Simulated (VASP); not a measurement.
Runs of VASP 6.6.1 on Mg. The structure is hexagonal, space group P6_3/mmc (No. 194). Conventional cell: a = 3.209 Å, b = 3.209 Å, c = 5.210 Å, α = 90.00°, β = 90.00°, γ = 120.00°. Within 4.2 Å of Mg (site symmetry -6m2) lie 12 Mg at 3.20 to 3.21 Å. 

```csv
task,level,potentials or basis,cell,k mesh,cutoff (eV),gap on the mesh (eV),pressure (GPa)
relaxation of the atoms,PBEsol,"VASP PAW PBE potentials, release 64 (Mg)",atoms relaxed,12 × 12 × 7,520,none,-1.2
electric field gradients,LDA,"VASP PAW LDA potentials, release 64 (Mg)",as given,12 × 12 × 7,520,none,-2.8
single point,PBEsol,"VASP PAW PBE potentials, release 64 (Mg)",as given,12 × 12 × 7,600,none,-1.2
electric field gradients,PBEsol,"VASP PAW PBE potentials, release 64 (Mg)",as given,10 × 10 × 6,520,none,(a)
```

Alike in all rows: no spin polarisation; smearing fermi-dirac 0.05 eV.

Q: Fill in the values left out.

A: (a) -1.0.

Caveats: the PAW data sets were made with another functional, which shifts forces and pressure a little (at least some runs).

A gap of «none» marks levels without a gap at the run's occupations.

Time and hardware: 4 timed runs behind this (inputs of 2 atoms) took 16 to 36 s of wall time each, on one MPI rank of AMD EPYC (Zen 3) or Intel Xeon 8481C. Among them: PBEsol relaxation, 16 s; PBEsol single point, 36 s. Launch command: `mpirun -np 1 vasp_std > vasp.out`. Each time covers all that its run computed. The hosts were shared with other jobs.
